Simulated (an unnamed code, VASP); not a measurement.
**Ga2O3: VASP beside the unnamed code**

```xyz
5
Lattice="3.1314 0.0000 0.0000 -1.5657 2.7118 0.0000 0.0000 0.0000 9.0230" Properties=species:S:1:pos:R:3 pbc="T T T"
Ga    0.0000    0.0000    7.2649
Ga    0.0000    0.0000    1.7582
O     0.0000    1.8079    6.6094
O     0.0000    1.8079    2.4136
O     0.0000    0.0000    0.0000
```

Alike in both runs: functional PBE; k mesh 12 × 12 × 4; occupations gaussian, width 0.02 eV; no spin polarisation.

The unnamed code relaxed the structure, and its values are those at the end. VASP's run is a single point on that final structure, the one shown.

```csv
,VASP,unnamed code
version,VASP 6.6.1,unnamed code
potentials or method,"VASP PAW PBE potentials, release 64 (Ga_d, O)","scalar-relativistic, plane waves, PAW"
plane-wave cutoff (eV),520,420
valence electrons in the cell,44,44
```

The unnamed code gave:

| Quantity | Value |
| --- | --- |
| gap on the k mesh at the Fermi level (eV) | 0.71 |
| least direct gap on the mesh (eV) | 0.71 |
| pressure (GPa) | 0.0 |
| rms of the force components (eV/Å) | 0.001 |

Estimate VASP's values.

gap on the k mesh at the Fermi level (eV): 0.67; least direct gap on the mesh (eV): 0.67; pressure (GPa): 0.3; rms of the force components (eV/Å): 0.026.

The functional is the same, so the differences come from potentials, cutoffs and numerics.

Run times:

|  | VASP | unnamed code |
| --- | --- | --- |
| wall time | not given | 127 s |
| run on | 1 core | 1 thread |
| processor | Intel Xeon 6975P-C (Granite Rapids) | Intel Xeon Platinum 8259CL (Skylake/Cascade Lake) |
| launch command | `mpirun -np 1 vasp_std > vasp.out` | `dft run input.yaml --threads 1 --pin off --max-ram 2560MiB --backend cpu --events-out ev --progress --plain --runs-dir out` |

Each time is that of a single run on a shared host, so it is rough. The unnamed code's time covers its whole relaxation, of 11 steps. The unnamed code was a development build. These times show the scale of the cost.
